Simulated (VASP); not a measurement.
# TiO2 (C2/c) in VASP: a series of runs

The runs below take TiO2 through single point, with PBE, revPBE, LDA, PBEsol.

Program: VASP 6.6.1. These are calculated values, not measurements. Logs are shortened: lines on timing, memory, paths and dates and some standing lists are left out, and cuts for length are marked.

### 1 The cell of the first run

The typed cell holds 6 atoms: a = 3.799 Å, b = 3.799 Å, c = 5.543 Å, α = 110.03°, β = 110.03°, γ = 90.00°.

### 2 Single point, PBE

INCAR

```
PREC = Accurate ; ENCUT = 520
EDIFF = 1E-6 ; ISMEAR = -1
SIGMA = 0.05 ; LREAL = F
LASPH = T ; NELM = 80
ALGO = Normal ; ISIF = 2
LWAVE = F ; LCHARG = F
GGA = PE ; NBANDS = 33
```

KPOINTS

```
Automatic mesh
0
Gamma
  8 8 6
```

POSCAR

```
TiO2
1.0
    2.6862106775     -2.6862766814     -0.0195702227
    2.6862106775      2.6862766814     -0.0195702227
   -2.6489284119      0.0000000000      4.8690083763
Ti O
2 4
Direct
    0.8748937032      0.1251062968      0.7500000000
    0.1251062968      0.8748937032      0.2500000000
    0.0816309037      0.3314176458      0.1629502757
    0.9183690963      0.6685823542      0.8370497243
    0.6685823542      0.9183690963      0.3370497243
    0.3314176458      0.0816309037      0.6629502757
```

Potentials or basis: VASP PAW PBE potentials, release 64 (Ti_sv, O).

Launch:

```
$ cat potpaw_PBE.64/Ti_sv/POTCAR potpaw_PBE.64/O/POTCAR > POTCAR
$ mpirun -np 1 vasp_std > vasp.out
```

OUTCAR:

```text
PREC = Accurate
   ENCUT = 520
   EDIFF = 1E-6
   ISMEAR = -1
   LREAL = F
   LASPH = T
   NELM = 80
   ISIF = 2
   GGA = PE

 ion  position               nearest neighbor table
   1  0.875  0.125  0.750-   4 1.95   6 1.95   6 1.95   4 1.95   3 2.00   5 2.00
   2  0.125  0.875  0.250-   5 1.95   3 1.95   5 1.95   3 1.95   6 2.00   4 2.00
   3  0.082  0.331  0.163-   2 1.95   2 1.95   1 2.00
   4  0.918  0.669  0.837-   1 1.95   1 1.95   2 2.00
   5  0.669  0.918  0.337-   2 1.95   2 1.95   1 2.00
   6  0.331  0.082  0.663-   1 1.95   1 1.95   2 2.00

  LATTYP: Found a base centered monoclinic cell.
 ALAT       =     5.3725639308
 B/A-ratio  =     0.9999980330
 C/A-ratio  =     1.0317102389
 COS(beta)  =    -0.4842800494

  Lattice vectors:

 A1 = (   2.6862106775,  -2.6862766814,  -0.0195702227)
 A2 = (   2.6862106775,   2.6862766814,  -0.0195702227)
 A3 = (  -2.6489284119,   0.0000000000,   4.8690083763)

Analysis of symmetry for initial positions (statically):
=====================================================================
 Subroutine PRICEL returns:
 Original cell was already a primitive cell.

 Routine SETGRP: Setting up the symmetry group for a
 base centered monoclinic supercell.

 Subroutine GETGRP returns: Found  4 space group operations
 (whereof  2 operations were pure point group operations)
 out of a pool of  4 trial point group operations.

The static configuration has the point symmetry S_2 .
 The point group associated with its full space group is C_2h.

Analysis of symmetry for dynamics (positions and initial velocities):
=====================================================================
 Subroutine PRICEL returns:
 Original cell was already a primitive cell.

 Routine SETGRP: Setting up the symmetry group for a
 base centered monoclinic supercell.

 Subroutine GETGRP returns: Found  4 space group operations
 (whereof  2 operations were pure point group operations)
 out of a pool of  4 trial point group operations.

The dynamic configuration has the point symmetry S_2 .
 The point group associated with its full space group is C_2h.

 Subroutine INISYM returns: Found  4 space group operations
 (whereof  2 operations are pure point group operations),
 and found     1 'primitive' translations

----------------------------------------------------------------------------------------

                                     Primitive cell

  volume of cell :      69.9901

  direct lattice vectors                    reciprocal lattice vectors
     2.686210678 -2.686276681 -0.019570223     0.186876506 -0.186131236  0.101668029
     2.686210678  2.686276681 -0.019570223     0.186876506  0.186131236  0.101668029
    -2.648928412  0.000000000  4.869008376     0.001502242  0.000000000  0.206197906

  length of vectors
     3.798972651  3.798972651  5.542929217     0.282673051  0.282673051  0.206203378

  position of ions in fractional coordinates (direct lattice)
     0.874893703  0.125106297  0.750000000
     0.125106297  0.874893703  0.250000000
     0.081630904  0.331417646  0.162950276
     0.918369096  0.668582354  0.837049724
     0.668582354  0.918369096  0.337049724
     0.331417646  0.081630904  0.662950276

  ion indices of the primitive-cell ions
   primitive index   ion index
                 1           1
                 2           2
                 3           3
                 4           4
                 5           5
                 6           6

----------------------------------------------------------------------------------------

 KPOINTS: Automatic mesh

Automatic generation of k-mesh.
 Grid dimensions read from file:
 generate k-points for:    8    8    6

 Generating k-lattice:

  Cartesian coordinates                     Fractional coordinates (reciprocal lattice)
     0.023359563 -0.023266405  0.012708504     0.125000000  0.000000000  0.000000000
     0.023359563  0.023266405  0.012708504     0.000000000  0.125000000  0.000000000
     0.000250374  0.000000000  0.034366318     0.000000000  0.000000000  0.166666667

  Length of vectors
     0.035334131  0.035334131  0.034367230

  Shift w.r.t. Gamma in fractional coordinates (k-lattice)
     0.000000000  0.000000000  0.000000000

 Subroutine IBZKPT returns following result:
 ===========================================

 Found    114 irreducible k-points:

 Following reciprocal coordinates:
            Coordinates               Weight
  0.000000  0.000000  0.000000      1.000000
  0.125000  0.000000  0.000000      4.000000
  0.250000  0.000000  0.000000      4.000000
  0.375000 -0.000000  0.000000      4.000000
  0.500000  0.000000  0.000000      2.000000
  0.125000  0.125000  0.000000      2.000000
[... 16 lines left out ...]
  0.125000  0.000000  0.166667      4.000000
  0.250000 -0.000000  0.166667      4.000000
 [... further k-points ...]
   k-points           NKPTS =    114   k-points in BZ     NKDIM =    114   number of bands    NBANDS=     33
   number of dos      NEDOS =    301   number of ions     NIONS =      6
   total plane-waves  NPLWV =  32928
   dimension x,y,z NGX =    28 NGY =   28 NGZ =   42
   dimension x,y,z NGXF=    56 NGYF=   56 NGZF=   84
   ions per type =               2   4
   NGX,Y,Z   is equivalent  to a cutoff of  12.25, 12.25, 12.60 a.u.
   NGXF,Y,Z  is equivalent  to a cutoff of  24.51, 24.51, 25.19 a.u.
 SYSTEM =  unknown system
   PREC   = accura    normal or accurate (medium, high low for compatibility)
   ISTART =      0    job   : 0-new  1-cont  2-samecut
   ICHARG =      2    charge: 1-file 2-atom 10-const
   ISPIN  =      1    spin polarized calculation?
   LNONCOLLINEAR =      F non collinear calculations
   LSORBIT =      F    spin-orbit coupling
   LASPH  =      T    aspherical Exc in radial PAW
   ENCUT  =  520.0 eV  38.22 Ry    6.18 a.u.   7.06  7.06 10.31*2*pi/ulx,y,z
   NELM   =     80;   NELMIN=  2; NELMDL= -5     # of ELM steps
   EDIFF  = 0.1E-05   stopping-criterion for ELM
   LREAL  =      F    real-space projection
   EDIFFG = 0.1E-04   stopping-criterion for IOM
   NSW    =      0    number of steps for IOM
   IBRION =     -1    ionic relax: 0-MD 1-quasi-New 2-CG
   NFREE  =      0    steps in history (QN), initial steepest desc. (CG)
   ISIF   =      2    stress and relaxation
   ISYM   =      2    0-nonsym 1-usesym 2-fastsym
   POTIM  = 0.5000    time-step for ionic-motion
   TEBEG  =    0.0;   TEEND  =   0.0 temperature during run
   PSTRESS=    0.0 pullay stress
   NELECT =      48.0000    total number of electrons
   NUPDOWN=      -1.0000    fix difference up-down
   EMIN   =  10.00;   EMAX   =-10.00  energy-range for DOS
   EFERMI =   0.00;   METHOD = LEGACY
   ISMEAR =    -1;   SIGMA  =   0.05  broadening in eV -4-tet -1-fermi 0-gaus
   EFERMI_NEDOS =   21; number of points for ismear=-14 and -15
   IALGO  =     38    algorithm
   IMIX   =      4    mixing-type and parameters
     AMIX     =   0.40;   BMIX     =  1.00
     AMIX_MAG =   1.60;   BMIX_MAG =  1.00
  volume/ion in A,a.u.               =      11.67        78.72
  Fermi-wavevector in a.u.,A,eV,Ry     =   1.443698  2.728194 28.358137  2.084264
  Thomas-Fermi vector in A             =   2.562076
   LORBIT       =      0    0 simple, 1 ext, 2 COOP (PROOUT), +10 PAW based schemes
   GGA     = PE    functional components
   LHFCALC =     F    Hartree Fock is set to
   AEXX    =    0.0000 exact exchange contribution
   IVDW    =     0    specifies the selected vdW correction
   LEPSILON=     F    determine dielectric tensor
   LRPA    =     F    only Hartree local field effects (RPA)
 non-spin polarized calculation
  energy-cutoff  :      520.00
  volume of cell :       69.99
 maximum number of plane-waves:      1897
   NGX = 15   NGY = 15   NGZ = 21

 number of electron      47.9999996 magnetization

 Free energy of the ion-electron system (eV)
  ---------------------------------------------------
  ext. energy  EPLUGINS =         0.00000000
  ---------------------------------------------------
  free energy    TOTEN  =       -53.86473897 eV

  energy without entropy =      -53.86473897  energy(sigma->0) =      -53.86473897

 E-fermi :   4.2517     XC(G=0): -10.5925

 val. band max:        3.1191769717   @ k =  -0.3750   0.3750   0.0000
 cond. band min:       5.2541828540   @ k =   0.0000   0.0000   0.0000
 fundamental gap:      2.1350058823
 Fermi energy:         4.2517234345

 k-point     1 :       0.0000    0.0000    0.0000
  band No.  band energies     occupation
      1     -53.3144      2.00000
      2     -53.2633      2.00000
      3     -29.7431      2.00000
      4     -29.5246      2.00000
      5     -29.5246      2.00000
      6     -29.4632      2.00000
[... 25 lines left out ...]
     32       8.2032      0.00000
     33       8.3435      0.00000

 k-point     2 :       0.1250    0.0000    0.0000
  band No.  band energies     occupation
      1     -53.3126      2.00000
      2     -53.2644      2.00000
      3     -29.7391      2.00000
      4     -29.5425      2.00000
      5     -29.5258      2.00000
      6     -29.4707      2.00000
[... 25 lines left out ...]
     32       8.4734      0.00000
     33       8.7254      0.00000

 k-point     3 :       0.2500    0.0000    0.0000
  band No.  band energies     occupation
      1     -53.3080      2.00000
      2     -53.2676      2.00000
      3     -29.7294      2.00000
      4     -29.5837      2.00000
      5     -29.5285      2.00000
      6     -29.4865      2.00000
[... 25 lines left out ...]
     32       8.8465      0.00000
     33       9.1742      0.00000

 k-point     4 :       0.3750   -0.0000    0.0000
  band No.  band energies     occupation
      1     -53.3024      2.00000
      2     -53.2718      2.00000
      3     -29.7195      2.00000
      4     -29.6249      2.00000
      5     -29.5308      2.00000
      6     -29.4970      2.00000
[... 673 lines left out ...]
     32       8.2719      0.00000
     33       8.3414      0.00000

 k-point    23 :       0.1250    0.0000    0.1667
  band No.  band energies     occupation
      1     -53.3070      2.00000
      2     -53.2701      2.00000
      3     -29.7021      2.00000
      4     -29.5534      2.00000
      5     -29.5341      2.00000
      6     -29.4639      2.00000
[... 25 lines left out ...]
     32       8.5964      0.00000
     33       8.6686      0.00000

 k-point    24 :       0.2500   -0.0000    0.1667
  band No.  band energies     occupation
      1     -53.3014      2.00000
      2     -53.2742      2.00000
      3     -29.6893      2.00000
      4     -29.5976      2.00000
      5     -29.5356      2.00000
      6     -29.4842      2.00000
[... 25 lines left out ...]
     32       8.9417      0.00000
     33       9.0037      0.00000

 [... further k-points ...]

------------------------ aborting loop because EDIFF is reached ----------------------------------------

  FORCE on cell =-STRESS in cart. coord.  units (eV):
  Direction    XX          YY          ZZ          XY          YZ          ZX
  --------------------------------------------------------------------------------------
  -------------------------------------------------------------------------------------
  Total        0.2821356      0.2821200      0.3091613      0.0000000      0.0000000     -0.0064193
  in kB        6.4585041      6.4581463      7.0771622      0.0000000      0.0000000     -0.1469484
  external PRESSURE =       6.6646042 kB  Pullay stress =       0.0000000 kB

 VOLUME and BASIS-vectors are now :
 -----------------------------------------------------------------------------
  energy-cutoff  :      520.00
  volume of cell :       69.99
      direct lattice vectors                 reciprocal lattice vectors
     2.686210678 -2.686276681 -0.019570223     0.186876506 -0.186131236  0.101668029
     2.686210678  2.686276681 -0.019570223     0.186876506  0.186131236  0.101668029
    -2.648928412  0.000000000  4.869008376     0.001502242  0.000000000  0.206197906

 POSITION                                       TOTAL-FORCE (eV/Angst)
 -----------------------------------------------------------------------------------
      0.69951     -2.01414      3.63219         0.000000     -0.000303     -0.000000
      2.02398      2.01414      1.19768        -0.000000      0.000303     -0.000000
      0.67789      0.67100      0.78532         0.000210      0.000359      0.018254
      2.04560     -0.67100      4.04455        -0.000210     -0.000359     -0.018254
      3.37007      0.67100      1.61004        -0.000210      0.000359     -0.018254
     -0.64657     -0.67100      3.21983         0.000210     -0.000359      0.018254
 -----------------------------------------------------------------------------------
    total drift:                                0.000000      0.000000     -0.000000

  FREE ENERGIE OF THE ION-ELECTRON SYSTEM (eV)
  ---------------------------------------------------
  free  energy   TOTEN  =       -53.8647389676 eV

  energy  without entropy=      -53.8647389675  energy(sigma->0) =      -53.86473897
```

Wall time 2.6 min (1 thread of Intel Xeon Platinum 8559C (Emerald Rapids), shared host); peak memory 0.31 GiB.

What came out:

```yaml
Free_energy: -53.8647 eV
Pressure: 0.7 GPa
Largest_force: 0.018 eV/Å
Band_gap_on_the_k_mesh: 2.13 eV (least direct gap 2.41 eV)
```

Forces on the atoms (eV/Å):
```
Ti   0.000  0.000  0.000
Ti   0.000  0.000  0.000
O    0.000  0.000  0.018
O    0.000  0.000 -0.018
O    0.000  0.000 -0.018
O    0.000  0.000  0.018
```

A k mesh can miss the band edges.

### 3 Single point, revPBE

This run uses another cell than the first one, of 11.87 Å³/atom.

INCAR

```
SYSTEM = TiO2
PREC     = Accurate       ! precision mode
ENCUT    = 520            ! plane-wave cutoff, eV
EDIFF    = 1E-7           ! SCF threshold, eV
ISMEAR   = -1             ! smearing method
SIGMA    = 0.05           ! smearing width, eV
LREAL    = .False.        ! projectors in reciprocal space
LASPH    = .True.         ! aspherical terms in the spheres
NELM     = 100            ! most SCF steps
ALGO     = Normal         ! electronic algorithm
ISIF     = 2              ! what is computed and relaxed
LWAVE    = .False.        ! write WAVECAR
LCHARG   = .False.        ! write CHGCAR
GGA      = RE             ! functional
NBANDS   = 33             ! bands
```

KPOINTS

```
regular mesh
0
Gamma
  8 8 6
  0 0 0
```

POSCAR

```
TiO2
1.0
    2.6991841007     -2.6992631230     -0.0198897643
    2.6991841007      2.6992631230     -0.0198897643
   -2.6621206471      0.0000000000      4.9063393603
Ti O
2 4
Direct
    0.8749322326      0.1250677674      0.7500000000
    0.1250677674      0.8749322326      0.2500000000
    0.0810015082      0.3309105310      0.1618760052
    0.9189984918      0.6690894690      0.8381239948
    0.6690894690      0.9189984918      0.3381239948
    0.3309105310      0.0810015082      0.6618760052
```

Potentials or basis: VASP PAW PBE potentials, release 64 (Ti_sv, O).

Launch:

```
$ cat potpaw_PBE.64/Ti_sv/POTCAR potpaw_PBE.64/O/POTCAR > POTCAR
$ mpirun -np 1 vasp_std > vasp.out
```

It took 2.7 min on 1 thread of Intel Xeon Platinum 8559C (Emerald Rapids), shared host; peak memory 0.32 GiB.

The run converged. Its results:

```
Free energy            : -51.7932 eV
Pressure               : 0.6 GPa
Largest force          : 0.017 eV/Å
Band gap on the k mesh : 2.14 eV (least direct gap 2.41 eV)
```

Forces in eV/Å, atoms in the order of the input:
```
Ti   0.000  0.000  0.000
Ti   0.000  0.000  0.000
O    0.000  0.000  0.017
O    0.000  0.000 -0.017
O    0.000  0.000 -0.017
O    0.000  0.000  0.017
```

Stress tensor (GPa, compression positive):
```
 0.56  0.00 -0.01
 0.00  0.56  0.00
-0.01  0.00  0.69
```

Levels at points of the mesh, in eV from the valence-band top:
```
           k point  band 20  band 21  band 22  band 23  band 24  band 25  band 26  band 27  band 28  band 29
(0.00, 0.00, 0.00)    -0.77    -0.77    -0.75    -0.36    -0.36     2.14     2.77     3.96     3.96     3.96
(0.50, 0.00, 0.00)    -1.82    -1.79    -0.82    -0.80    -0.61     3.18     3.43     3.48     3.50     4.16
(0.50, 0.50, 0.00)    -2.48    -1.88    -1.88    -0.03    -0.03     3.18     3.18     3.64     3.64     4.71
(0.00, 0.00, 0.50)    -1.27    -1.19    -1.19    -0.06    -0.06     2.45     2.45     3.67     3.67     4.25
(0.50, 0.00, 0.50)    -1.82    -1.79    -0.82    -0.80    -0.61     3.18     3.43     3.48     3.50     4.16
(0.50, 0.50, 0.50)    -2.48    -1.88    -1.88    -0.03    -0.03     3.18     3.18     3.64     3.64     4.71
```

Caveat: the PAW data sets were made with another functional, which shifts forces and pressure a little.

### 4 Single point, LDA

This run uses another cell than the first one, of 11.02 Å³/atom.

INCAR

```
SYSTEM = TiO2
PREC = Accurate ; ENCUT = 600
EDIFF = 1E-6 ; ISMEAR = -1
SIGMA = 0.05 ; LREAL = .FALSE.
LASPH = .TRUE. ; NELM = 120
ALGO = Normal ; ISIF = 2
LWAVE = .FALSE. ; LCHARG = .FALSE.
GGA = CA ; NBANDS = 33
GGA_COMPAT = .FALSE.
```

KPOINTS

```
Automatic mesh
0
G
  8 8 6
  0 0 0
```

POSCAR

```
TiO2
1.0
    2.6439650609     -2.6440309270     -0.0195324717
    2.6439650609      2.6440309270     -0.0195324717
   -2.6077477694      0.0000000000      4.7477180359
Ti O
2 4
Direct
    0.8749372820      0.1250627180      0.7500000000
    0.1250627180      0.8749372820      0.2500000000
    0.0831009731      0.3329083546      0.1659186566
    0.9168990269      0.6670916454      0.8340813434
    0.6670916454      0.9168990269      0.3340813434
    0.3329083546      0.0831009731      0.6659186566
```

Potentials or basis: VASP PAW LDA potentials, release 64 (Ti_sv, O).

Launch:

```
$ cat potpaw_LDA.64/Ti_sv/POTCAR potpaw_LDA.64/O/POTCAR > POTCAR
$ mpirun -np 1 vasp_std > vasp.out
```

Wall time 11 min (1 thread of Oxide Virtual Turin-like, shared host); peak memory 0.31 GiB.

Results (log left out):

```yaml
Free_energy: -58.8451 eV
Pressure: 1.0 GPa
Largest_force: 0.034 eV/Å
Band_gap_on_the_k_mesh: 2.11 eV (least direct gap 2.43 eV)
```

Forces on the atoms (eV/Å):
```
Ti   0.000  0.000  0.000
Ti   0.000  0.000  0.000
O    0.001  0.001  0.034
O   -0.001 -0.001 -0.034
O   -0.001  0.001 -0.034
O    0.001 -0.001  0.034
```

Levels at points of the mesh, in eV from the valence-band top:
```csv
k point,band 21,band 22,band 23,band 24,band 25,band 26,band 27,band 28
"(0.00, 0.00, 0.00)",-0.73,-0.73,-0.47,-0.47,2.11,2.91,4.14,4.14
"(0.50, 0.00, 0.00)",-2.01,-1.00,-0.78,-0.62,3.32,3.67,3.68,3.79
"(0.50, 0.50, 0.00)",-2.14,-2.14,0.00,0.00,3.44,3.44,3.96,3.96
"(0.00, 0.00, 0.50)",-1.25,-1.25,-0.07,-0.07,2.49,2.49,3.90,3.90
"(0.50, 0.00, 0.50)",-2.01,-1.00,-0.78,-0.62,3.32,3.67,3.68,3.79
"(0.50, 0.50, 0.50)",-2.14,-2.14,0.00,0.00,3.44,3.44,3.96,3.96
```

A k mesh can miss the band edges.

(Part 1 of 2 ends here.)
